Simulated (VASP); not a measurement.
# CoO (Fm-3m) in VASP: a series of runs

The runs below take CoO through single point, relaxation of cell and atoms, with PBE+U.

Everything below comes from runs of VASP 6.6.1. Logs are shortened: lines on timing, memory, paths and dates and some standing lists are left out, and cuts for length are marked.

**1. The cell of the first run**

The structure is cubic, space group Fm-3m (No. 225). The conventional cell has a = 4.272 Å, b = 4.272 Å, c = 4.272 Å, α = 90.00°, β = 90.00°, γ = 90.00°. Co (site symmetry m-3m) has 6 O at 2.14 Å within 2.8 Å. O (site symmetry m-3m) has 6 Co at 2.14 Å within 2.8 Å.

**2. Single point, PBE+U, collinear spin, ferromagnetic start**

Contents of INCAR:

```
  ALGO = Normal
  EDIFF = 1E-7
  ENCUT = 520
  GGA = PE
  ISIF = 2
  ISMEAR = 0
  ISPIN = 2
  LASPH = True
  LCHARG = False
  LDAU = True
  LDAUJ = 0 0
  LDAUL = 2 -1
  LDAUPRINT = 1
  LDAUTYPE = 2
  LDAUU = 3.32 0
  LMAXMIX = 4
  LORBIT = 11
  LREAL = False
  LWAVE = False
  MAGMOM = 2.78 0.26
  NBANDS = 18
  NELM = 150
  PREC = Accurate
  SIGMA = 0.1
```

Contents of KPOINTS:

```
k-points
0
Gamma
  16 16 16
```

Contents of POSCAR:

```
CoO
1.0
    0.0000000000      2.1360417921      2.1360417921
    2.1360417921      0.0000000000      2.1360417921
    2.1360417921      2.1360417921      0.0000000000
Co O
1 1
Direct
    0.0000000000      0.0000000000      0.0000000000
    0.5000000000      0.5000000000      0.5000000000
```

Potentials or basis: VASP PAW PBE potentials, release 64 (Co, O).

The run is started by

```
cat potpaw_PBE.64/Co/POTCAR potpaw_PBE.64/O/POTCAR > POTCAR
mpirun -np 1 vasp_std > vasp.out
```

OUTCAR:

```text
EDIFF = 1E-7
   ENCUT = 520
   GGA = PE
   ISIF = 2
   ISMEAR = 0
   ISPIN = 2
   LASPH = True
   LORBIT = 11
   LREAL = False
   NELM = 150
   PREC = Accurate

 ion  position               nearest neighbor table
   1  0.000  0.000  0.000-   2 2.14   2 2.14   2 2.14   2 2.14   2 2.14   2 2.14
   2  0.500  0.500  0.500-   1 2.14   1 2.14   1 2.14   1 2.14   1 2.14   1 2.14

  LATTYP: Found a face centered cubic cell.
 ALAT       =     4.2720835842

  Lattice vectors:

 A1 = (   0.0000000000,   2.1360417921,   2.1360417921)
 A2 = (   2.1360417921,   0.0000000000,   2.1360417921)
 A3 = (   2.1360417921,   2.1360417921,   0.0000000000)

Analysis of symmetry for initial positions (statically):
=====================================================================
 Subroutine PRICEL returns:
 Original cell was already a primitive cell.

 Routine SETGRP: Setting up the symmetry group for a
 face centered cubic supercell.

 Subroutine GETGRP returns: Found 48 space group operations
 (whereof 48 operations were pure point group operations)
 out of a pool of 48 trial point group operations.

The static configuration has the point symmetry O_h .

Analysis of symmetry for dynamics (positions and initial velocities):
=====================================================================
 Subroutine PRICEL returns:
 Original cell was already a primitive cell.

 Routine SETGRP: Setting up the symmetry group for a
 face centered cubic supercell.

 Subroutine GETGRP returns: Found 48 space group operations
 (whereof 48 operations were pure point group operations)
 out of a pool of 48 trial point group operations.

The dynamic configuration has the point symmetry O_h .

Analysis of structural, dynamic, and magnetic symmetry:
=====================================================================
 Subroutine PRICEL returns:
 Original cell was already a primitive cell.

 Routine SETGRP: Setting up the symmetry group for a
 face centered cubic supercell.

 Subroutine GETGRP returns: Found 48 space group operations
 (whereof 48 operations were pure point group operations)
 out of a pool of 48 trial point group operations.

The overall configuration has the point symmetry O_h .

 Subroutine INISYM returns: Found 48 space group operations
 (whereof 48 operations are pure point group operations),
 and found     1 'primitive' translations

----------------------------------------------------------------------------------------

                                     Primitive cell

  volume of cell :      19.4921

  direct lattice vectors                    reciprocal lattice vectors
     0.000000000  2.136041792  2.136041792    -0.234077817  0.234077817  0.234077817
     2.136041792  0.000000000  2.136041792     0.234077817 -0.234077817  0.234077817
     2.136041792  2.136041792  0.000000000     0.234077817  0.234077817 -0.234077817

  length of vectors
     3.020819272  3.020819272  3.020819272     0.405434672  0.405434672  0.405434672

  position of ions in fractional coordinates (direct lattice)
     0.000000000  0.000000000  0.000000000
     0.500000000  0.500000000  0.500000000

  ion indices of the primitive-cell ions
   primitive index   ion index
                 1           1
                 2           2

----------------------------------------------------------------------------------------

 KPOINTS: k-points
[... 65 lines left out ...]
   LASPH  =      T    aspherical Exc in radial PAW
   ENCUT  =  520.0 eV  38.22 Ry    6.18 a.u.   5.62  5.62  5.62*2*pi/ulx,y,z
   NELM   =    150;   NELMIN=  2; NELMDL= -5     # of ELM steps
   EDIFF  = 0.1E-06   stopping-criterion for ELM
   LREAL  =      F    real-space projection
   EDIFFG = 0.1E-05   stopping-criterion for IOM
   NSW    =      0    number of steps for IOM
   IBRION =     -1    ionic relax: 0-MD 1-quasi-New 2-CG
   NFREE  =      0    steps in history (QN), initial steepest desc. (CG)
   ISIF   =      2    stress and relaxation
   ISYM   =      2    0-nonsym 1-usesym 2-fastsym
   POTIM  = 0.5000    time-step for ionic-motion
   TEBEG  =    0.0;   TEEND  =   0.0 temperature during run
   PSTRESS=    0.0 pullay stress
   NELECT =      15.0000    total number of electrons
   NUPDOWN=      -1.0000    fix difference up-down
   EMIN   =  10.00;   EMAX   =-10.00  energy-range for DOS
   EFERMI =   0.00;   METHOD = LEGACY
   ISMEAR =     0;   SIGMA  =   0.10  broadening in eV -4-tet -1-fermi 0-gaus
   EFERMI_NEDOS =   21; number of points for ismear=-14 and -15
   IALGO  =     38    algorithm
   IMIX   =      4    mixing-type and parameters
     AMIX     =   0.40;   BMIX     =  1.00
     AMIX_MAG =   1.60;   BMIX_MAG =  1.00
  volume/ion in A,a.u.               =       9.75        65.77
  Fermi-wavevector in a.u.,A,eV,Ry     =   1.500210  2.834987 30.621697  2.250631
  Thomas-Fermi vector in A             =   2.611740
   LORBIT       =     11    0 simple, 1 ext, 2 COOP (PROOUT), +10 PAW based schemes
 LDA+U is selected, type is set to LDAUTYPE =  2
   angular momentum for each species LDAUL =     2   -1
   U (eV)           for each species LDAUU =   3.3  0.0
   J (eV)           for each species LDAUJ =   0.0  0.0
   GGA     = PE    functional components
   LHFCALC =     F    Hartree Fock is set to
   AEXX    =    0.0000 exact exchange contribution
   IVDW    =     0    specifies the selected vdW correction
   LEPSILON=     F    determine dielectric tensor
   LRPA    =     F    only Hartree local field effects (RPA)
 spin polarized calculation
 Gauss-broadening in eV      SIGMA  =   0.10
  energy-cutoff  :      520.00
  volume of cell :       19.49
 maximum number of plane-waves:       544
   NGX = 11   NGY = 11   NGZ = 11

atom =   1  type =  1  l = 2

 onsite density matrix

spin component  1

  0.9679 -0.0000  0.0000 -0.0000 -0.0000
 -0.0000  0.9679 -0.0000  0.0000  0.0000
  0.0000 -0.0000  1.0109 -0.0000 -0.0000
 -0.0000  0.0000 -0.0000  0.9679 -0.0000
 -0.0000  0.0000 -0.0000 -0.0000  1.0109

spin component  2

  0.6543  0.0000  0.0000  0.0000 -0.0000
  0.0000  0.6543  0.0000 -0.0000 -0.0000
  0.0000  0.0000  0.1347 -0.0000  0.0000
  0.0000 -0.0000 -0.0000  0.6543  0.0000
 -0.0000 -0.0000  0.0000  0.0000  0.1347

 occupancies and eigenvectors

  o =  0.1347  v =  0.0000  0.0000  0.0000  0.0000  0.0000  0.0000 -0.0000 -0.0046  0.0000  1.0000      0.0000  0.0000  0.0000  0.0000  0.0000  0.0000  0.0000  0.0000  0.0000  0.0000
  o =  0.1347  v =  0.0000  0.0000  0.0000  0.0000  0.0000  0.0000  0.0000 -1.0000 -0.0000 -0.0046      0.0000  0.0000  0.0000  0.0000  0.0000  0.0000  0.0000  0.0000  0.0000  0.0000
  o =  0.6543  v =  0.0000  0.0000  0.0000  0.0000  0.0000  0.0000  0.4116 -0.0000 -0.9114  0.0000      0.0000  0.0000  0.0000  0.0000  0.0000  0.0000  0.0000  0.0000  0.0000  0.0000
  o =  0.6543  v =  0.0000  0.0000  0.0000  0.0000  0.0000  0.0000 -0.9114 -0.0000 -0.4116 -0.0000      0.0000  0.0000  0.0000  0.0000  0.0000  0.0000  0.0000  0.0000  0.0000  0.0000
  o =  0.6543  v =  0.0000  0.0000  0.0000  0.0000  0.0000  1.0000  0.0000  0.0000  0.0000  0.0000      0.0000  0.0000  0.0000  0.0000  0.0000  0.0000  0.0000  0.0000  0.0000  0.0000
  o =  0.9679  v =  0.0000 -0.2329 -0.0000 -0.9725  0.0000  0.0000  0.0000  0.0000  0.0000  0.0000      0.0000  0.0000  0.0000  0.0000  0.0000  0.0000  0.0000  0.0000  0.0000  0.0000
  o =  0.9679  v =  1.0000  0.0000  0.0000  0.0000  0.0000  0.0000  0.0000  0.0000  0.0000  0.0000      0.0000  0.0000  0.0000  0.0000  0.0000  0.0000  0.0000  0.0000  0.0000  0.0000
  o =  0.9679  v =  0.0000 -0.9725 -0.0000  0.2329  0.0000  0.0000  0.0000  0.0000  0.0000  0.0000      0.0000  0.0000  0.0000  0.0000  0.0000  0.0000  0.0000  0.0000  0.0000  0.0000
  o =  1.0109  v =  0.0000 -0.0000  0.9997  0.0000  0.0229  0.0000  0.0000  0.0000  0.0000  0.0000      0.0000  0.0000  0.0000  0.0000  0.0000  0.0000  0.0000  0.0000  0.0000  0.0000
  o =  1.0109  v =  0.0000  0.0000 -0.0229  0.0000  0.9997  0.0000  0.0000  0.0000  0.0000  0.0000      0.0000  0.0000  0.0000  0.0000  0.0000  0.0000  0.0000  0.0000  0.0000  0.0000

 number of electron      15.0000008 magnetization       2.9998659

 Free energy of the ion-electron system (eV)
  ---------------------------------------------------
  ext. energy  EPLUGINS =         0.00000000
  ---------------------------------------------------
  free energy    TOTEN  =       -11.29874187 eV

  energy without entropy =      -11.27482071  energy(sigma->0) =      -11.28678129

 E-fermi :   7.2513     XC(G=0): -12.3391

 val. band max:        7.2424939558   @ k =  -0.2500   0.1875   0.0000
 cond. band min:       7.2522492747   @ k =   0.5000   0.2500   0.0625
 fundamental gap:      0.0097553189
 Fermi energy:         7.2513110001

 spin component 1

 k-point     1 :       0.0000    0.0000    0.0000
  band No.  band energies     occupation
      1     -12.1634      1.00000
      2       2.6547      1.00000
      3       2.6547      1.00000
      4       3.1107      1.00000
      5       3.1107      1.00000
      6       3.1107      1.00000
[... 1001 lines left out ...]
     17      31.4349      0.00000
     18      35.0897      0.00000

 [... further k-points ...]

------------------------ aborting loop because EDIFF is reached ----------------------------------------

  FORCE on cell =-STRESS in cart. coord.  units (eV):
  Direction    XX          YY          ZZ          XY          YZ          ZX
  --------------------------------------------------------------------------------------
  -------------------------------------------------------------------------------------
  Total       -0.3751688     -0.3751688     -0.3751688      0.0000000      0.0000000      0.0000000
  in kB      -30.8374254    -30.8374254    -30.8374254      0.0000000      0.0000000      0.0000000
  external PRESSURE =     -30.8374254 kB  Pullay stress =       0.0000000 kB

 VOLUME and BASIS-vectors are now :
 -----------------------------------------------------------------------------
  energy-cutoff  :      520.00
  volume of cell :       19.49
      direct lattice vectors                 reciprocal lattice vectors
     0.000000000  2.136041792  2.136041792    -0.234077817  0.234077817  0.234077817
     2.136041792  0.000000000  2.136041792     0.234077817 -0.234077817  0.234077817
     2.136041792  2.136041792  0.000000000     0.234077817  0.234077817 -0.234077817

 POSITION                                       TOTAL-FORCE (eV/Angst)
 -----------------------------------------------------------------------------------
      0.00000      0.00000      0.00000        -0.000000     -0.000000     -0.000000
      2.13604      2.13604      2.13604         0.000000      0.000000      0.000000
 -----------------------------------------------------------------------------------
    total drift:                                0.000000     -0.000000     -0.000000

  FREE ENERGIE OF THE ION-ELECTRON SYSTEM (eV)
  ---------------------------------------------------
  free  energy   TOTEN  =       -11.2987418652 eV

  energy  without entropy=      -11.2748207090  energy(sigma->0) =      -11.28678129

 total charge

# of ion       s       p       d       tot
------------------------------------------
    1        0.295   0.356   7.134   7.785
    2        1.552   3.442   0.000   4.995
--------------------------------------------------
tot          1.847   3.799   7.134  12.780

 magnetization (x)

# of ion       s       p       d       tot
------------------------------------------
    1        0.021   0.017   2.692   2.730
    2        0.023   0.233   0.000   0.256
--------------------------------------------------
tot          0.044   0.250   2.692   2.986
```

Run time: 1.7 min. Hardware: 1 thread of Intel Xeon Platinum 8259CL at 2.50GHz (Skylake/Cascade Lake), shared host; peak memory 0.21 GiB.

Results:

```yaml
Free_energy: -11.2987 eV
Pressure: -3.1 GPa
Band_gap_on_the_k_mesh: zero (filled and empty bands overlap)
Net_moment: 3.00 μB per cell
Site_moments: Co +2.73; O +0.26 μB
Valence_electrons_inside_the_program's_atomic_spheres: Co 7.79; O 5.00
```

Eigenvalues of the final occupation matrices:
| site | spin | trace | eigenvalues |
| --- | --- | --- | --- |
| site 1 d | 1 | 4.93 | 0.97 0.97 0.97 1.01 1.01 |
| site 1 d | 2 | 2.23 | 0.13 0.13 0.65 0.65 0.65 |

Caveat: the cell stands under tension; a cell with one magnetic atom can't hold antiferromagnetic order, which such compounds often take. The state reached can hang on the start; a lower one may exist.

**3. Relaxation of cell and atoms, PBE+U, collinear spin, ferromagnetic start**

This run uses another cell than the first one, of 9.91 Å³/atom.

Contents of INCAR:

```
SYSTEM = CoO
PREC = Accurate
ENCUT = 600
EDIFF = 1E-6
ISMEAR = 0
SIGMA = 0.1
LREAL = .FALSE.
LASPH = .TRUE.
NELM = 150
ALGO = Normal
ISIF = 3
LWAVE = .FALSE.
LCHARG = .FALSE.
ISPIN = 2
MAGMOM = 2.78 0.26
LORBIT = 11
LMAXMIX = 4
LDAU = .TRUE.
LDAUTYPE = 2
LDAUL = 2 -1
LDAUU = 3.32 0
LDAUJ = 0 0
LDAUPRINT = 1
GGA = PE
IBRION = 2
NSW = 80
EDIFFG = -0.01
```

Contents of KPOINTS:

```
regular mesh
0
G
  16 16 16
  0 0 0
```

Contents of POSCAR:

```
CoO
1.0
    0.0000000000      2.1479211363      2.1479211363
    2.1479211363      0.0000000000      2.1479211363
    2.1479211363      2.1479211363      0.0000000000
Co O
1 1
Direct
    0.0000000000      0.0000000000      0.0000000000
    0.5000000000      0.5000000000      0.5000000000
```

Potentials or basis: VASP PAW PBE potentials, release 64 (Co, O).

The run is started by

```
cat potpaw_PBE.64/Co/POTCAR potpaw_PBE.64/O/POTCAR > POTCAR
mpirun -np 1 vasp_std > vasp.out
```

Run time: 3.3 min. Hardware: 1 thread of Intel Xeon Platinum 8259CL at 2.50GHz (Skylake/Cascade Lake), shared host; peak memory 0.21 GiB.

Results (log left out):

```
Free energy                                           : -11.3054 eV
Relaxed volume                                        : 9.56 Å³/atom
Relaxed cell                                          : a = 3.002 Å, b = 3.002 Å, c = 3.002 Å, α = 60.00°, β = 60.00°, γ = 60.00°
Space group after relaxing (to 0.1 Å)                 : Fm-3m (No. 225)
Energy gained by relaxing                             : 6.7 meV/atom
Ionic steps                                           : 6
Pressure after relaxing                               : 0.0 GPa
Band gap on the k mesh                                : zero (filled and empty bands overlap)
Net moment                                            : 3.00 μB per cell
Site moments                                          : Co +2.73; O +0.26 μB
Valence electrons inside the program's atomic spheres : Co 7.82; O 5.00
```

The path:
| step | energy change (eV) | largest force (eV/Å) | pressure (GPa) | volume (Å³) |
| --- | --- | --- | --- | --- |
| 1 | 0.0000 | 0.0000 | -6.23 | 19.82 |
| 2 | -0.0087 | 0.0000 | 3.99 | 18.73 |
| 3 | -0.0134 | 0.0000 | -0.21 | 19.13 |
| 4 | -0.0134 | 0.0000 | 0.33 | 19.11 |
| 5 | -0.0134 | 0.0000 | -0.31 | 19.16 |
| 6 | -0.0134 | 0.0000 | -0.04 | 19.13 |

Final structure:
```yaml
crystal:
  lattice:
    - [0.00000, 2.12264, 2.12264]
    - [2.12264, 0.00000, 2.12264]
    - [2.12264, 2.12264, 0.00000]
  atoms:
    - { symbol: Co, position: [0.00000, 0.00000, 0.00000] }
    - { symbol: O, position: [0.50000, 0.50000, 0.50000] }
```

Levels at points of the mesh, in eV from the Fermi level:
Spin up:
```
           k point  band 6  band 7  band 8  band 9  band 10  band 11  band 12  band 13
(0.00, 0.00, 0.00)   -4.18   -2.43   -2.43   -2.43     1.65    17.48    17.81    17.81
(0.50, 0.00, 0.00)   -3.53   -2.62   -0.13   -0.13     5.67    10.01    14.03    14.03
(0.50, 0.50, 0.00)   -3.68   -3.68   -3.24   -3.24     6.43    10.55    11.46    16.45
```
Spin down:
```
           k point  band 4  band 5  band 6  band 7  band 8  band 9
(0.00, 0.00, 0.00)   -1.94   -1.15   -1.15   -1.15    1.75    1.75
(0.50, 0.00, 0.00)   -3.79   -0.10   -0.10    0.21    4.18    4.18
(0.50, 0.50, 0.00)   -3.22   -2.23    0.05    0.05    2.26    2.68
```

Eigenvalues of the final occupation matrices:
| site | spin | trace | eigenvalues |
| --- | --- | --- | --- |
| site 1 d | 1 | 4.93 | 0.97 0.97 0.97 1.01 1.01 |
| site 1 d | 2 | 2.24 | 0.14 0.14 0.65 0.65 0.65 |

Caveat: a cell with one magnetic atom can't hold antiferromagnetic order, which such compounds often take. The state reached can hang on the start; a lower one may exist.
